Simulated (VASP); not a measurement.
# W (P4_2/mmc) in VASP: a series of runs

The runs below take W through single point, with PBEsol.

Program: VASP 6.6.1. These are calculated values, not measurements. Logs are shortened: lines on timing, memory, paths and dates and some standing lists are left out, and cuts for length are marked.

### Step 1. The cell of the first run

It takes space group P4_2/mmc (No. 131, tetragonal). The conventional cell has a = 5.233 Å, b = 5.233 Å, c = 4.629 Å, α = 90.00°, β = 90.00°, γ = 90.00°. Within 3.5 Å of W (site symmetry mmm) lie 12 W at 2.66 to 2.93 Å. Within 3.2 Å of W (site symmetry -4m2) lie 14 W at 2.31 to 3.15 Å. W (site symmetry m2m) has 14 W at 2.62 to 3.15 Å within 3.5 Å.

### Step 2. Single point, PBEsol (strain +0.040 along x and y, -0.080 along z)

Contents of INCAR:

```
SYSTEM = W
PREC = Accurate ; ENCUT = 520
EDIFF = 1E-7 ; ISMEAR = 0
SIGMA = 0.15 ; LREAL = .False.
LASPH = .True. ; NELM = 100
ALGO = Fast ; ISIF = 2
LWAVE = .False. ; LCHARG = .False.
GGA = PS ; NBANDS = 66
```

Contents of KPOINTS:

```
regular mesh
0
Gamma
  8 8 8
  0 0 0
```

Contents of POSCAR:

```
W
1.0
    5.2333251514      0.0000000000      0.0000000000
    0.0000000000      5.2333251514      0.0000000000
    0.0000000000      0.0000000000      4.6294799416
W
8
Direct
    0.0000000000      0.0000000000      0.0000000000
    0.5000000000      0.5000000000      0.5000000000
    0.0000000000      0.5000000000      0.2500000000
    0.0000000000      0.5000000000      0.7500000000
    0.2500000000      0.0000000000      0.5000000000
    0.7500000000      0.0000000000      0.5000000000
    0.5000000000      0.7500000000      0.0000000000
    0.5000000000      0.2500000000      0.0000000000
```

Potentials or basis: VASP PAW PBE potentials, release 64 (W_sv).

Launch:

```sh
$ cat potpaw_PBE.64/W_sv/POTCAR > POTCAR
$ mpirun -np 1 vasp_std > vasp.out
```

OUTCAR:

```text
SYSTEM = W
   PREC = Accurate
   ENCUT = 520
   EDIFF = 1E-7
   ISMEAR = 0
   LREAL = .False.
   LASPH = .True.
   NELM = 100
   ISIF = 2
   GGA = PS

 ion  position               nearest neighbor table
   1  0.000  0.000  0.000-   5 2.66   6 2.66   5 2.66   6 2.66   3 2.86   4 2.86   3 2.86   4 2.86
                             7 2.93   8 2.93   7 2.93   8 2.93
   2  0.500  0.500  0.500-   7 2.66   8 2.66   7 2.66   8 2.66   3 2.86   4 2.86   3 2.86   4 2.86
                             5 2.93   6 2.93   5 2.93   6 2.93
   3  0.000  0.500  0.250-   4 2.31   4 2.31   1 2.86   2 2.86   1 2.86   2 2.86   8 3.15   5 3.15
                             6 3.15   5 3.15   6 3.15   7 3.15   7 3.15   8 3.15
   4  0.000  0.500  0.750-   3 2.31   3 2.31   1 2.86   2 2.86   1 2.86   2 2.86   8 3.15   5 3.15
                             6 3.15   5 3.15   6 3.15   7 3.15   7 3.15   8 3.15
   5  0.250  0.000  0.500-   6 2.62   6 2.62   1 2.66   1 2.66   2 2.93   2 2.93   7 2.96   8 2.96
                             8 2.96   7 2.96   3 3.15   3 3.15   4 3.15   4 3.15
   6  0.750  0.000  0.500-   5 2.62   5 2.62   1 2.66   1 2.66   2 2.93   2 2.93   7 2.96   8 2.96
                             8 2.96   7 2.96   3 3.15   3 3.15   4 3.15   4 3.15
   7  0.500  0.750  0.000-   8 2.62   8 2.62   2 2.66   2 2.66   1 2.93   1 2.93   5 2.96   6 2.96
                             5 2.96   6 2.96   3 3.15   4 3.15   3 3.15   4 3.15
   8  0.500  0.250  0.000-   7 2.62   7 2.62   2 2.66   2 2.66   1 2.93   1 2.93   5 2.96   6 2.96
                             5 2.96   6 2.96   3 3.15   4 3.15   3 3.15   4 3.15

  LATTYP: Found a simple tetragonal cell.
 ALAT       =     5.2333251514
 C/A-ratio  =     0.8846153846

  Lattice vectors:

 A1 = (   5.2333251514,   0.0000000000,   0.0000000000)
 A2 = (   0.0000000000,   5.2333251514,   0.0000000000)
 A3 = (   0.0000000000,   0.0000000000,   4.6294799416)

Analysis of symmetry for initial positions (statically):
=====================================================================
 Subroutine PRICEL returns:
 Original cell was already a primitive cell.

 Routine SETGRP: Setting up the symmetry group for a
 simple tetragonal supercell.

 Subroutine GETGRP returns: Found 16 space group operations
 (whereof  8 operations were pure point group operations)
 out of a pool of 16 trial point group operations.

The static configuration has the point symmetry D_2h.
 The point group associated with its full space group is D_4h.

Analysis of symmetry for dynamics (positions and initial velocities):
=====================================================================
 Subroutine PRICEL returns:
 Original cell was already a primitive cell.

 Routine SETGRP: Setting up the symmetry group for a
 simple tetragonal supercell.

 Subroutine GETGRP returns: Found 16 space group operations
 (whereof  8 operations were pure point group operations)
 out of a pool of 16 trial point group operations.

The dynamic configuration has the point symmetry D_2h.
 The point group associated with its full space group is D_4h.

 Subroutine INISYM returns: Found 16 space group operations
 (whereof  8 operations are pure point group operations),
 and found     1 'primitive' translations

----------------------------------------------------------------------------------------

                                     Primitive cell

  volume of cell :     126.7908

  direct lattice vectors                    reciprocal lattice vectors
     5.233325151  0.000000000  0.000000000     0.191083101  0.000000000  0.000000000
     0.000000000  5.233325151  0.000000000     0.000000000  0.191083101  0.000000000
     0.000000000  0.000000000  4.629479942     0.000000000  0.000000000  0.216006984

  length of vectors
     5.233325151  5.233325151  4.629479942     0.191083101  0.191083101  0.216006984

  position of ions in fractional coordinates (direct lattice)
     0.000000000  0.000000000  0.000000000
     0.500000000  0.500000000  0.500000000
     0.000000000  0.500000000  0.250000000
     0.000000000  0.500000000  0.750000000
     0.250000000  0.000000000  0.500000000
     0.750000000  0.000000000  0.500000000
     0.500000000  0.750000000  0.000000000
     0.500000000  0.250000000  0.000000000

  ion indices of the primitive-cell ions
   primitive index   ion index
                 1           1
                 2           2
                 3           3
                 4           4
                 5           5
                 6           6
                 7           7
                 8           8

----------------------------------------------------------------------------------------

 KPOINTS: regular mesh

Automatic generation of k-mesh.
 Grid dimensions read from file:
 generate k-points for:    8    8    8

 Generating k-lattice:

  Cartesian coordinates                     Fractional coordinates (reciprocal lattice)
     0.023885388  0.000000000  0.000000000     0.125000000  0.000000000  0.000000000
     0.000000000  0.023885388  0.000000000     0.000000000  0.125000000  0.000000000
     0.000000000  0.000000000  0.027000873     0.000000000  0.000000000  0.125000000

  Length of vectors
     0.023885388  0.023885388  0.027000873

  Shift w.r.t. Gamma in fractional coordinates (k-lattice)
     0.000000000  0.000000000  0.000000000

 Subroutine IBZKPT returns following result:
 ===========================================

 Found     75 irreducible k-points:

 Following reciprocal coordinates:
            Coordinates               Weight
  0.000000  0.000000  0.000000      1.000000
  0.125000  0.000000  0.000000      4.000000
  0.250000  0.000000  0.000000      4.000000
  0.375000  0.000000  0.000000      4.000000
  0.500000  0.000000  0.000000      2.000000
  0.125000  0.125000  0.000000      4.000000
[... 16 lines left out ...]
  0.375000  0.125000  0.125000     16.000000
  0.500000  0.125000  0.125000      8.000000
 [... further k-points ...]
   k-points           NKPTS =     75   k-points in BZ     NKDIM =     75   number of bands    NBANDS=     66
   number of dos      NEDOS =    301   number of ions     NIONS =      8
   total plane-waves  NPLWV =  57600
   dimension x,y,z NGX =    40 NGY =   40 NGZ =   36
   dimension x,y,z NGXF=    80 NGYF=   80 NGZF=   72
   ions per type =               8
   NGX,Y,Z   is equivalent  to a cutoff of  12.71, 12.71, 12.93 a.u.
   NGXF,Y,Z  is equivalent  to a cutoff of  25.41, 25.41, 25.86 a.u.
 SYSTEM =  W
   PREC   = accura    normal or accurate (medium, high low for compatibility)
   ISTART =      0    job   : 0-new  1-cont  2-samecut
   ICHARG =      2    charge: 1-file 2-atom 10-const
   ISPIN  =      1    spin polarized calculation?
   LNONCOLLINEAR =      F non collinear calculations
   LSORBIT =      F    spin-orbit coupling
   LASPH  =      T    aspherical Exc in radial PAW
   ENCUT  =  520.0 eV  38.22 Ry    6.18 a.u.   9.73  9.73  8.61*2*pi/ulx,y,z
   NELM   =    100;   NELMIN=  2; NELMDL= -5     # of ELM steps
   EDIFF  = 0.1E-06   stopping-criterion for ELM
   LREAL  =      F    real-space projection
   EDIFFG = 0.1E-05   stopping-criterion for IOM
   NSW    =      0    number of steps for IOM
   IBRION =     -1    ionic relax: 0-MD 1-quasi-New 2-CG
   NFREE  =      0    steps in history (QN), initial steepest desc. (CG)
   ISIF   =      2    stress and relaxation
   ISYM   =      2    0-nonsym 1-usesym 2-fastsym
   POTIM  = 0.5000    time-step for ionic-motion
   TEBEG  =    0.0;   TEEND  =   0.0 temperature during run
   PSTRESS=    0.0 pullay stress
   NELECT =     112.0000    total number of electrons
   NUPDOWN=      -1.0000    fix difference up-down
   EMIN   =  10.00;   EMAX   =-10.00  energy-range for DOS
   EFERMI =   0.00;   METHOD = LEGACY
   ISMEAR =     0;   SIGMA  =   0.15  broadening in eV -4-tet -1-fermi 0-gaus
   EFERMI_NEDOS =   21; number of points for ismear=-14 and -15
   IALGO  =     68    algorithm
   IMIX   =      4    mixing-type and parameters
     AMIX     =   0.40;   BMIX     =  1.00
     AMIX_MAG =   1.60;   BMIX_MAG =  1.00
  volume/ion in A,a.u.               =      15.85       106.95
  Fermi-wavevector in a.u.,A,eV,Ry     =   1.570791  2.968364 33.570785  2.467383
  Thomas-Fermi vector in A             =   2.672471
   LORBIT       =      0    0 simple, 1 ext, 2 COOP (PROOUT), +10 PAW based schemes
   GGA     = PS    functional components
   LHFCALC =     F    Hartree Fock is set to
   AEXX    =    0.0000 exact exchange contribution
   IVDW    =     0    specifies the selected vdW correction
   LEPSILON=     F    determine dielectric tensor
   LRPA    =     F    only Hartree local field effects (RPA)
 non-spin polarized calculation
 RMM-DIIS sequential band-by-band and
 Gauss-broadening in eV      SIGMA  =   0.15
  energy-cutoff  :      520.00
  volume of cell :      126.79
 maximum number of plane-waves:      3436
 NGX is ok and might be reduce to    40

 number of electron     112.0000014 magnetization

 Free energy of the ion-electron system (eV)
  ---------------------------------------------------
  ext. energy  EPLUGINS =         0.00000000
  ---------------------------------------------------
  free energy    TOTEN  =      -107.76662271 eV

  energy without entropy =     -107.71803993  energy(sigma->0) =     -107.74233132

 E-fermi :  11.0472     XC(G=0): -13.7314

 val. band max:       11.0464625473   @ k =   0.3750   0.1250   0.3750
 cond. band min:      11.0510737514   @ k =   0.3750   0.0000   0.2500
 fundamental gap:      0.0046112041
 Fermi energy:        11.0471865849

 k-point     1 :       0.0000    0.0000    0.0000
  band No.  band energies     occupation
      1     -63.1206      2.00000
      2     -62.8376      2.00000
      3     -62.7852      2.00000
      4     -62.7089      2.00000
      5     -62.6976      2.00000
      6     -62.6976      2.00000
[... 58 lines left out ...]
     65      13.3353      0.00000
     66      13.6987      0.00000

 k-point     2 :       0.1250    0.0000    0.0000
  band No.  band energies     occupation
      1     -63.1203      2.00000
      2     -62.8351      2.00000
      3     -62.7839      2.00000
      4     -62.7089      2.00000
      5     -62.7019      2.00000
      6     -62.6976      2.00000
[... 58 lines left out ...]
     65      13.6416      0.00000
     66      13.8294      0.00000

 k-point     3 :       0.2500    0.0000    0.0000
  band No.  band energies     occupation
      1     -63.1198      2.00000
      2     -62.8288      2.00000
      3     -62.7793      2.00000
      4     -62.7137      2.00000
      5     -62.7089      2.00000
      6     -62.6976      2.00000
[... 1438 lines left out ...]
     65      13.6759      0.00000
     66      14.2069      0.00000

 k-point    24 :       0.5000    0.1250    0.1250
  band No.  band energies     occupation
      1     -63.1036      2.00000
      2     -62.8137      2.00000
      3     -62.7599      2.00000
      4     -62.7427      2.00000
      5     -62.7249      2.00000
      6     -62.7017      2.00000
[... 58 lines left out ...]
     65      13.9103      0.00000
     66      14.0414      0.00000

 [... further k-points ...]
[... 5 lines left out ...]
  --------------------------------------------------------------------------------------
  -------------------------------------------------------------------------------------
  Total       -8.9020323     -8.9020323     35.4342175     -0.0000000      0.0000000      0.0000000
  in kB     -112.4895304   -112.4895304    447.7605063     -0.0000000      0.0000000      0.0000000
  external PRESSURE =      74.2604818 kB  Pullay stress =       0.0000000 kB

 VOLUME and BASIS-vectors are now :
 -----------------------------------------------------------------------------
  energy-cutoff  :      520.00
  volume of cell :      126.79
      direct lattice vectors                 reciprocal lattice vectors
     5.233325151  0.000000000  0.000000000     0.191083101  0.000000000  0.000000000
     0.000000000  5.233325151  0.000000000     0.000000000  0.191083101  0.000000000
     0.000000000  0.000000000  4.629479942     0.000000000  0.000000000  0.216006984

 POSITION                                       TOTAL-FORCE (eV/Angst)
 -----------------------------------------------------------------------------------
      0.00000      0.00000      0.00000        -0.000000      0.000000      0.000000
      2.61666      2.61666      2.31474        -0.000000      0.000000      0.000000
      0.00000      2.61666      1.15737        -0.000000      0.000000      0.000000
      0.00000      2.61666      3.47211        -0.000000      0.000000      0.000000
      1.30833      0.00000      2.31474         0.250411     -0.000000     -0.000000
      3.92499      0.00000      2.31474        -0.250411     -0.000000      0.000000
      2.61666      3.92499      0.00000        -0.000000      0.250411     -0.000000
      2.61666      1.30833      0.00000        -0.000000     -0.250411      0.000000
 -----------------------------------------------------------------------------------
    total drift:                               -0.000000     -0.000000      0.000000

  FREE ENERGIE OF THE ION-ELECTRON SYSTEM (eV)
  ---------------------------------------------------
  free  energy   TOTEN  =      -107.7666227118 eV

  energy  without entropy=     -107.7180399253  energy(sigma->0) =     -107.74233132
```

It took 27 min on 1 thread of AMD EPYC 7R43 (Zen 3), shared host; peak memory 0.47 GiB.

Results:

* Free energy: -107.7666 eV
* Pressure: 7.4 GPa
* Largest force: 0.250 eV/Å
* Band gap on the k mesh: zero (bands 56 and 57 overlap by 1.33 eV)

Forces in eV/Å, atoms in the order of the input:
```
W    0.000  0.000  0.000
W    0.000  0.000  0.000
W    0.000  0.000  0.000
W    0.000  0.000  0.000
W    0.250  0.000  0.000
W   -0.250  0.000  0.000
W    0.000  0.250  0.000
W    0.000 -0.250  0.000
```

Stress tensor (GPa, compression positive):
```
-11.25   0.00   0.00
  0.00 -11.25   0.00
  0.00   0.00  44.78
```

Caveat: the cell differs from its parent crystal (strain +0.040 along x and y, -0.080 along z); the stress differs along the axes, from -11 to 45 GPa; the PAW data sets were made with another functional, which shifts forces and pressure a little; spin-orbit coupling is left out, which moves the levels of the heavy elements.

### Step 3. Single point, PBEsol (strain -0.040 along x and y, +0.080 along z)

Contents of INCAR:

```
SYSTEM = W
ALGO = Fast ; EDIFF = 1E-6
ENCUT = 520 ; GGA = PS
ISIF = 2 ; ISMEAR = 0
LASPH = .True. ; LCHARG = .False.
LREAL = .False. ; LWAVE = .False.
NBANDS = 66 ; NELM = 100
PREC = Accurate ; SIGMA = 0.15
```

Contents of KPOINTS:

```
k-points
0
Gamma
  8 8 8
  0 0 0
```

Changes to POSCAR since step 2:

```diff
@@ -2,5 +2,5 @@
 1.0
-    5.2333251514      0.0000000000      0.0000000000
-    0.0000000000      5.2333251514      0.0000000000
-    0.0000000000      0.0000000000      4.6294799416
+    4.8307616782      0.0000000000      0.0000000000
+    0.0000000000      4.8307616782      0.0000000000
+    0.0000000000      0.0000000000      5.4346068880
 W
```

Potentials or basis: VASP PAW PBE potentials, release 64 (W_sv).

Launch:

```sh
$ cat potpaw_PBE.64/W_sv/POTCAR > POTCAR
$ mpirun -np 1 vasp_std > vasp.out
```

Wall time 20 min (1 thread of AMD EPYC 7R43 (Zen 3), shared host); peak memory 0.46 GiB.

The run converged. Its results:

| Item | Value |
| --- | --- |
| Free energy | -108.0752 eV |
| Pressure | 6.9 GPa |
| Largest force | 0.213 eV/Å |
| Band gap on the k mesh | zero (bands 56 and 57 overlap by 1.06 eV) |

Forces on the atoms (eV/Å):
```
W    0.000  0.000  0.000
W    0.000  0.000  0.000
W    0.000  0.000  0.000
W    0.000  0.000  0.000
W   -0.213  0.000  0.000
W    0.213  0.000  0.000
W    0.000 -0.213  0.000
W    0.000  0.213  0.000
```

Stress tensor (GPa, compression positive):
```
 22.59   0.00   0.00
  0.00  22.59   0.00
  0.00   0.00 -24.50
```

Levels at points of the mesh, in eV from the Fermi level:
```csv
k point,band 52,band 53,band 54,band 55,band 56,band 57,band 58,band 59,band 60,band 61
"(0.00, 0.00, 0.00)",-1.55,-1.12,-1.01,-0.76,-0.76,-0.50,1.47,1.61,1.61,1.82
"(0.50, 0.00, 0.00)",-1.09,-0.98,-0.78,-0.38,-0.32,0.16,0.29,0.38,0.56,1.00
"(0.50, 0.50, 0.00)",-1.42,-1.32,-0.94,-0.94,-0.02,-0.02,0.17,0.35,0.80,1.17
"(0.00, 0.00, 0.50)",-1.40,-1.04,-1.04,-0.58,-0.58,0.78,0.78,0.93,0.93,1.36
"(0.50, 0.00, 0.50)",-1.22,-1.20,-1.05,-0.85,0.46,0.47,0.77,0.80,0.87,1.42
"(0.50, 0.50, 0.50)",-1.74,-1.12,-1.12,-0.90,-0.90,1.22,1.22,1.26,1.26,1.50
```

Caveat: the cell differs from its parent crystal (strain -0.040 along x and y, +0.080 along z); the stress differs along the axes, from -24 to 23 GPa; the PAW data sets were made with another functional, which shifts forces and pressure a little; spin-orbit coupling is left out, which moves the levels of the heavy elements.
